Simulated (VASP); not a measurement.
# CdTe (F-43m) in VASP: single point with PBE

Aim: the single point of CdTe with PBE.

Everything below comes from runs of VASP 6.6.1. Logs are shortened: lines on timing, memory, paths and dates and some standing lists are left out, and cuts for length are marked.

**1. The cell of the first run**

It takes space group F-43m (No. 216, cubic). Conventional cell: a = 6.616 Å, b = 6.616 Å, c = 6.616 Å, α = 90.00°, β = 90.00°, γ = 90.00°. Within 3.8 Å of Cd (site symmetry -43m) lie 4 Te at 2.86 Å. Within 3.8 Å of Te (site symmetry -43m) lie 4 Cd at 2.86 Å.

**2. Single point, PBE**

Input file INCAR:

```
PREC = Accurate ; ENCUT = 500
EDIFF = 1E-6 ; ISMEAR = -1
SIGMA = 0.0123 ; LREAL = F
LASPH = T ; NELM = 120
ALGO = Normal ; ISIF = 2
LWAVE = F ; LCHARG = F
GGA = PE ; NBANDS = 16
GGA_COMPAT = F
```

Input file KPOINTS:

```
Automatic mesh
0
Gamma
  8 8 8
```

Input file POSCAR:

```
CdTe
1.0
    0.0000000000      3.3078719440      3.3078719440
    3.3078719440      0.0000000000      3.3078719440
    3.3078719440      3.3078719440      0.0000000000
Cd Te
1 1
Direct
    0.0000000000      0.0000000000      0.0000000000
    0.2500000000      0.2500000000      0.2500000000
```

Potentials or basis: VASP PAW PBE potentials, release 64 (Cd, Te).

Started as:

```
> cat potpaw_PBE.64/Cd/POTCAR potpaw_PBE.64/Te/POTCAR > POTCAR
> mpirun -np 1 vasp_std > vasp.out
```

OUTCAR:

```text
PREC = Accurate
   ENCUT = 500
   EDIFF = 1E-6
   ISMEAR = -1
   LREAL = F
   LASPH = T
   NELM = 120
   ISIF = 2
   GGA = PE

 ion  position               nearest neighbor table
   1  0.000  0.000  0.000-   2 2.86   2 2.86   2 2.86   2 2.86
   2  0.250  0.250  0.250-   1 2.86   1 2.86   1 2.86   1 2.86

  LATTYP: Found a face centered cubic cell.
 ALAT       =     6.6157438880

  Lattice vectors:

 A1 = (   0.0000000000,   3.3078719440,   3.3078719440)
 A2 = (   3.3078719440,   0.0000000000,   3.3078719440)
 A3 = (   3.3078719440,   3.3078719440,   0.0000000000)

Analysis of symmetry for initial positions (statically):
=====================================================================
 Subroutine PRICEL returns:
 Original cell was already a primitive cell.

 Routine SETGRP: Setting up the symmetry group for a
 face centered cubic supercell.

 Subroutine GETGRP returns: Found 24 space group operations
 (whereof 24 operations were pure point group operations)
 out of a pool of 48 trial point group operations.

The static configuration has the point symmetry T_d .

Analysis of symmetry for dynamics (positions and initial velocities):
=====================================================================
 Subroutine PRICEL returns:
 Original cell was already a primitive cell.

 Routine SETGRP: Setting up the symmetry group for a
 face centered cubic supercell.

 Subroutine GETGRP returns: Found 24 space group operations
 (whereof 24 operations were pure point group operations)
 out of a pool of 48 trial point group operations.

The dynamic configuration has the point symmetry T_d .

 Subroutine INISYM returns: Found 24 space group operations
 (whereof 24 operations are pure point group operations),
 and found     1 'primitive' translations

----------------------------------------------------------------------------------------

                                     Primitive cell

  volume of cell :      72.3896

  direct lattice vectors                    reciprocal lattice vectors
     0.000000000  3.307871944  3.307871944    -0.151154582  0.151154582  0.151154582
     3.307871944  0.000000000  3.307871944     0.151154582 -0.151154582  0.151154582
     3.307871944  3.307871944  0.000000000     0.151154582  0.151154582 -0.151154582

  length of vectors
     4.678037366  4.678037366  4.678037366     0.261807415  0.261807415  0.261807415

  position of ions in fractional coordinates (direct lattice)
     0.000000000  0.000000000  0.000000000
     0.250000000  0.250000000  0.250000000

  ion indices of the primitive-cell ions
   primitive index   ion index
                 1           1
                 2           2

----------------------------------------------------------------------------------------

 KPOINTS: Automatic mesh

Automatic generation of k-mesh.
 Grid dimensions read from file:
 generate k-points for:    8    8    8

 Generating k-lattice:

  Cartesian coordinates                     Fractional coordinates (reciprocal lattice)
    -0.018894323  0.018894323  0.018894323     0.125000000  0.000000000  0.000000000
     0.018894323 -0.018894323  0.018894323     0.000000000  0.125000000  0.000000000
     0.018894323  0.018894323 -0.018894323     0.000000000  0.000000000  0.125000000

  Length of vectors
     0.032725927  0.032725927  0.032725927

  Shift w.r.t. Gamma in fractional coordinates (k-lattice)
     0.000000000  0.000000000  0.000000000

 Subroutine IBZKPT returns following result:
 ===========================================

 Found     29 irreducible k-points:

 Following reciprocal coordinates:
            Coordinates               Weight
  0.000000  0.000000  0.000000      1.000000
  0.125000  0.000000  0.000000      8.000000
  0.250000  0.000000  0.000000      8.000000
  0.375000  0.000000  0.000000      8.000000
  0.500000  0.000000  0.000000      4.000000
  0.125000  0.125000  0.000000      6.000000
[... 16 lines left out ...]
  0.500000  0.250000  0.125000     48.000000
 -0.375000  0.250000  0.125000     24.000000
 [... further k-points ...]
   k-points           NKPTS =     29   k-points in BZ     NKDIM =     29   number of bands    NBANDS=     16
   number of dos      NEDOS =    301   number of ions     NIONS =      2
   total plane-waves  NPLWV =  46656
   dimension x,y,z NGX =    36 NGY =   36 NGZ =   36
   dimension x,y,z NGXF=    72 NGYF=   72 NGZF=   72
   ions per type =               1   1
   NGX,Y,Z   is equivalent  to a cutoff of  12.79, 12.79, 12.79 a.u.
   NGXF,Y,Z  is equivalent  to a cutoff of  25.59, 25.59, 25.59 a.u.
 SYSTEM =  unknown system
   PREC   = accura    normal or accurate (medium, high low for compatibility)
   ISTART =      0    job   : 0-new  1-cont  2-samecut
   ICHARG =      2    charge: 1-file 2-atom 10-const
   ISPIN  =      1    spin polarized calculation?
   LNONCOLLINEAR =      F non collinear calculations
   LSORBIT =      F    spin-orbit coupling
   LASPH  =      T    aspherical Exc in radial PAW
   ENCUT  =  500.0 eV  36.75 Ry    6.06 a.u.   8.53  8.53  8.53*2*pi/ulx,y,z
   NELM   =    120;   NELMIN=  2; NELMDL= -5     # of ELM steps
   EDIFF  = 0.1E-05   stopping-criterion for ELM
   LREAL  =      F    real-space projection
   EDIFFG = 0.1E-04   stopping-criterion for IOM
   NSW    =      0    number of steps for IOM
   IBRION =     -1    ionic relax: 0-MD 1-quasi-New 2-CG
   NFREE  =      0    steps in history (QN), initial steepest desc. (CG)
   ISIF   =      2    stress and relaxation
   ISYM   =      2    0-nonsym 1-usesym 2-fastsym
   POTIM  = 0.5000    time-step for ionic-motion
   TEBEG  =    0.0;   TEEND  =   0.0 temperature during run
   PSTRESS=    0.0 pullay stress
   NELECT =      18.0000    total number of electrons
   NUPDOWN=      -1.0000    fix difference up-down
   EMIN   =  10.00;   EMAX   =-10.00  energy-range for DOS
   EFERMI =   0.00;   METHOD = LEGACY
   ISMEAR =    -1;   SIGMA  =   0.01  broadening in eV -4-tet -1-fermi 0-gaus
   EFERMI_NEDOS =   21; number of points for ismear=-14 and -15
   IALGO  =     38    algorithm
   IMIX   =      4    mixing-type and parameters
     AMIX     =   0.40;   BMIX     =  1.00
     AMIX_MAG =   1.60;   BMIX_MAG =  1.00
  volume/ion in A,a.u.               =      36.19       244.25
  Fermi-wavevector in a.u.,A,eV,Ry     =   1.029454  1.945386 14.419124  1.059776
  Thomas-Fermi vector in A             =   2.163502
   LORBIT       =      0    0 simple, 1 ext, 2 COOP (PROOUT), +10 PAW based schemes
   GGA     = PE    functional components
   LHFCALC =     F    Hartree Fock is set to
   AEXX    =    0.0000 exact exchange contribution
   IVDW    =     0    specifies the selected vdW correction
   LEPSILON=     F    determine dielectric tensor
   LRPA    =     F    only Hartree local field effects (RPA)
 non-spin polarized calculation
  energy-cutoff  :      500.00
  volume of cell :       72.39
 maximum number of plane-waves:      1856
 NGX is ok and might be reduce to    36

 number of electron      18.0000006 magnetization

 Free energy of the ion-electron system (eV)
  ---------------------------------------------------
  ext. energy  EPLUGINS =         0.00000000
  ---------------------------------------------------
  free energy    TOTEN  =        -4.81196985 eV

  energy without entropy =       -4.81196985  energy(sigma->0) =       -4.81196985

 E-fermi :   2.0705     XC(G=0):  -8.3140

 val. band max:        1.8063871953   @ k =   0.0000   0.0000   0.0000
 cond. band min:       2.3925348204   @ k =   0.0000   0.0000   0.0000
 fundamental gap:      0.5861476251
 Fermi energy:         2.0704824651

 k-point     1 :       0.0000    0.0000    0.0000
  band No.  band energies     occupation
      1      -9.0332      2.00000
      2      -6.2860      2.00000
      3      -6.2860      2.00000
      4      -6.2860      2.00000
      5      -6.0685      2.00000
      6      -6.0685      2.00000
[... 8 lines left out ...]
     15      11.0552      0.00000
     16      11.0552      0.00000

 k-point     2 :       0.1250    0.0000    0.0000
  band No.  band energies     occupation
      1      -8.9829      2.00000
      2      -6.2768      2.00000
      3      -6.2768      2.00000
      4      -6.2434      2.00000
      5      -6.0691      2.00000
      6      -6.0691      2.00000
[... 8 lines left out ...]
     15      10.4123      0.00000
     16      10.4123      0.00000

 k-point     3 :       0.2500    0.0000    0.0000
  band No.  band energies     occupation
      1      -8.8613      2.00000
      2      -6.2563      2.00000
      3      -6.2563      2.00000
      4      -6.1058      2.00000
      5      -6.0686      2.00000
      6      -6.0686      2.00000
[... 8 lines left out ...]
     15      10.2123      0.00000
     16      10.2123      0.00000

 k-point     4 :       0.3750    0.0000    0.0000
  band No.  band energies     occupation
      1      -8.7412      2.00000
      2      -6.2391      2.00000
      3      -6.2391      2.00000
      4      -6.0641      2.00000
      5      -6.0641      2.00000
      6      -5.8912      2.00000
[... 8 lines left out ...]
     15      10.9575      0.00000
     16      10.9575      0.00000
[... 324 lines left out ...]
 k-point    22 :       0.3750    0.2500    0.1250
  band No.  band energies     occupation
      1      -8.7726      2.00000
      2      -6.2327      2.00000
      3      -6.2228      2.00000
      4      -6.1031      2.00000
      5      -6.0600      2.00000
      6      -5.9822      2.00000
[... 8 lines left out ...]
     15      11.4660      0.00000
     16      12.0607      0.00000

 k-point    23 :       0.5000    0.2500    0.1250
  band No.  band energies     occupation
      1      -8.6788      2.00000
      2      -6.2163      2.00000
      3      -6.2079      2.00000
      4      -6.0896      2.00000
      5      -6.0600      2.00000
      6      -5.7921      2.00000
[... 8 lines left out ...]
     15      11.6241      0.00000
     16      12.3756      0.00000

 k-point    24 :      -0.3750    0.2500    0.1250
  band No.  band energies     occupation
      1      -8.6410      2.00000
      2      -6.2118      2.00000
      3      -6.2020      2.00000
      4      -6.0805      2.00000
      5      -6.0634      2.00000
      6      -5.6830      2.00000
[... 8 lines left out ...]
     15      11.8180      0.00000
     16      12.2515      0.00000

 [... further k-points ...]

------------------------ aborting loop because EDIFF is reached ----------------------------------------

  FORCE on cell =-STRESS in cart. coord.  units (eV):
  Direction    XX          YY          ZZ          XY          YZ          ZX
  --------------------------------------------------------------------------------------
  -------------------------------------------------------------------------------------
  Total        0.0693697      0.0693697      0.0693697     -0.0000000      0.0000000     -0.0000000
  in kB        1.5353386      1.5353386      1.5353386     -0.0000000      0.0000000     -0.0000000
  external PRESSURE =       1.5353386 kB  Pullay stress =       0.0000000 kB

 VOLUME and BASIS-vectors are now :
 -----------------------------------------------------------------------------
  energy-cutoff  :      500.00
  volume of cell :       72.39
      direct lattice vectors                 reciprocal lattice vectors
     0.000000000  3.307871944  3.307871944    -0.151154582  0.151154582  0.151154582
     3.307871944  0.000000000  3.307871944     0.151154582 -0.151154582  0.151154582
     3.307871944  3.307871944  0.000000000     0.151154582  0.151154582 -0.151154582

 POSITION                                       TOTAL-FORCE (eV/Angst)
 -----------------------------------------------------------------------------------
      0.00000      0.00000      0.00000         0.000000      0.000000      0.000000
      1.65394      1.65394      1.65394        -0.000000     -0.000000     -0.000000
 -----------------------------------------------------------------------------------
    total drift:                               -0.000000     -0.000000     -0.000000

  FREE ENERGIE OF THE ION-ELECTRON SYSTEM (eV)
  ---------------------------------------------------
  free  energy   TOTEN  =        -4.8119698519 eV

  energy  without entropy=       -4.8119698519  energy(sigma->0) =       -4.81196985
```

It took 44 s on 1 thread of Intel Xeon 8481C, shared host; peak memory 0.21 GiB.

What came out:

```yaml
Free_energy: -4.8120 eV
Pressure: 0.2 GPa
Band_gap_on_the_k_mesh: 0.59 eV
```

Caveat: semilocal functionals underestimate gaps, and a narrow one can read as zero; spin-orbit coupling is left out, which moves the levels of the heavy elements.
